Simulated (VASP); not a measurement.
The system is GaCu6Si.

```
Si Cu Ga
1.0
     5.97209    0.00000    0.00000
     0.00000    5.97209    0.00000
     0.00000    0.00000    5.97209
Si Cu Ga
2 12 2
Direct
  0.00033 0.99011 0.49552
  0.24902 0.74812 0.75231
  0.99905 0.00233 0.99741
  0.48944 0.99648 0.99771
  0.00306 0.50178 0.00405
  0.25095 0.25055 0.24660
  0.49837 0.50201 0.00370
  0.50274 0.00126 0.50204
  0.75092 0.24794 0.25385
  0.99520 0.49714 0.49659
  0.25052 0.74921 0.24764
  0.25509 0.24818 0.74431
  0.74871 0.74932 0.24782
  0.75096 0.75103 0.74896
  0.49626 0.49315 0.50449
  0.75700 0.24914 0.74208
```

```yaml
Program: VASP 6.6.1
Task: relaxation of cell and atoms
Functional: PBE
Potentials_or_basis: VASP PAW PBE potentials, release 64 (Si, Cu, Ga_d)
Cutoff: 600 eV
k_mesh: 2 × 2 × 2, shifted
Occupations: gaussian, width 0.1 eV
Spin: no spin polarisation
```

At the start: pressure -6.5 GPa; volume 13.31 Å³/atom.

Where does the relaxation end?

Over 32 steps the energy falls by 47.0 meV/atom and the volume is 12.59 Å³/atom (-5.4 %); space group P-1 (No. 2, to 0.1 Å) before, C2/m (No. 12, to 0.1 Å).

Step by step:
| step | energy change (eV) | largest force (eV/Å) | pressure (GPa) | volume (Å³) |
| --- | --- | --- | --- | --- |
| 1 | 0.0000 | 1.0353 | -6.46 | 213.00 |
| 2 | -0.4043 | 0.7452 | 2.73 | 196.87 |
| 3 | -0.4094 | 0.7852 | 1.46 | 198.40 |
| 4 | -0.5388 | 0.3965 | 1.05 | 199.03 |
| 5 | -0.6105 | 0.2510 | 0.83 | 199.91 |
| 6 | -0.6110 | 0.2638 | 0.76 | 199.99 |
| 7 | -0.6330 | 0.1316 | -0.62 | 202.26 |
| 8 | -0.6333 | 0.1205 | -0.97 | 202.65 |
| 9 | -0.6443 | 0.1213 | 0.09 | 201.27 |
| 10 | -0.6443 | 0.1081 | -0.02 | 201.36 |
| 11 | -0.6498 | 0.0473 | 0.18 | 201.12 |
| 12 | -0.6546 | 0.0782 | 0.42 | 200.79 |
| 13 | -0.6550 | 0.2161 | 0.99 | 200.11 |
| 14 | -0.6565 | 0.1392 | 0.68 | 200.45 |
| 15 | -0.6586 | 0.1492 | 0.66 | 200.55 |
| 16 | -0.6649 | 0.1756 | 0.45 | 200.86 |
| 17 | -0.6765 | 0.2268 | 0.14 | 201.46 |
| 18 | -0.6891 | 0.3223 | -0.36 | 202.61 |
| 19 | -0.6976 | 0.3125 | -0.41 | 202.72 |
| 20 | -0.7144 | 0.2977 | -0.53 | 203.04 |
| 21 | -0.7014 | 0.2858 | -0.67 | 203.51 |
| 22 | -0.7175 | 0.2916 | -0.52 | 203.19 |
| 23 | -0.7272 | 0.2360 | -0.26 | 202.73 |
| 24 | -0.7377 | 0.1565 | 0.15 | 201.99 |
| 25 | -0.7390 | 0.1260 | 0.93 | 200.52 |
| 26 | -0.7417 | 0.1179 | 0.46 | 201.20 |
| 27 | -0.7456 | 0.0946 | 0.12 | 201.69 |
| 28 | -0.7472 | 0.0790 | 0.00 | 202.05 |
| 29 | -0.7475 | 0.0702 | -0.65 | 202.77 |
| 30 | -0.7479 | 0.0671 | -0.34 | 202.45 |
| 31 | -0.7505 | 0.0468 | -0.33 | 202.15 |
| 32 | -0.7524 | 0.0284 | 0.24 | 201.41 |

Final structure:
```xyz
16
Lattice="5.6518 -0.1034 -0.0040 -0.1039 5.6495 0.0045 -0.0016 0.0018 6.3100" Properties=species:S:1:pos:R:3 pbc="T T T"
Si   -0.0995    5.6205    3.0640
Si    1.3213    4.1991    4.8211
Cu   -0.0711    5.6223    0.0184
Cu    2.6817    5.5680    6.2434
Cu   -0.0205    2.8470    6.2847
Cu    1.3543    1.3449    1.6288
Cu    2.7487    2.7778    0.0398
Cu    2.6740    5.5415    3.2366
Cu    4.2325    1.2873    1.5263
Cu   -0.0149    2.8826    3.1943
Cu    1.3334    4.2284    1.5539
Cu    1.3205    1.3520    4.6474
Cu    4.1722    4.1986    1.5983
Cu    4.2083    4.1968    4.6772
Ga    2.7909    2.7581    3.0481
Ga    4.2162    1.3393    4.8247
```

Caveat: the k points lie up to 0.56 Å⁻¹ apart in the final cell.

The PBE cell relaxation behind this (16 atoms in its input) took 34 min (wall time) on one MPI rank of Intel Xeon 6975P-C (Granite Rapids). Launch command: `mpirun -np 1 vasp_std > vasp.out`. The host was shared, so the time is rough.
